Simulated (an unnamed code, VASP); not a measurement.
## Two plane-wave programs on TiN

```
CELL_PARAMETERS angstrom
0.00000 2.08573 2.08573
2.08573 0.00000 2.08573
2.08573 2.08573 0.00000
ATOMIC_POSITIONS crystal
Ti 0.00000 0.00000 0.00000
N 0.50000 0.50000 0.50000
```

Alike in both runs: functional LDA; k mesh 18 × 18 × 18; occupations gaussian, width 0.1 eV; no spin polarisation.

The unnamed code relaxed the structure, and its values are those at the end. VASP's run is a single point on that final structure, the one shown.

|  | VASP | unnamed code |
| --- | --- | --- |
| version | VASP 6.6.1 | unnamed code |
| potentials or method | VASP PAW LDA potentials, release 64 (Ti_sv, N_h) | scalar-relativistic, plane waves, PAW |
| plane-wave cutoff (eV) | 1330 | 420 |
| valence electrons in the cell | 17 | 17 |

|  | VASP | unnamed code | unnamed code less VASP |
| --- | --- | --- | --- |
| gap on the k mesh at the Fermi level (eV) | none | none | - |
| pressure (GPa) | 1.0 | 0.0 | -1.02 |

LDA's correlation is that of Perdew and Zunger in VASP and of Perdew and Wang (1992) in the unnamed code. A gap of «none» marks a metal or a gap that the smearing closes.

Run times:

|  | unnamed code | VASP |
| --- | --- | --- |
| wall time | 4.9 s | not given |
| run on | 1 thread | 1 core |
| processor | AMD EPYC 9R45 (Zen 5) | Intel Xeon Platinum 8375C (Ice Lake) |
| launch command | `dft run input.yaml --threads 1 --pin off --max-ram 2560MiB --backend cpu --events-out ev --progress --plain --runs-dir out` | `mpirun -np 1 vasp_std > vasp.out` |

Each run was timed once on a host shared with other jobs, which can slow it. The unnamed code's time covers its whole relaxation, of 4 steps. The unnamed code was a development build. These times show the scale of the cost.
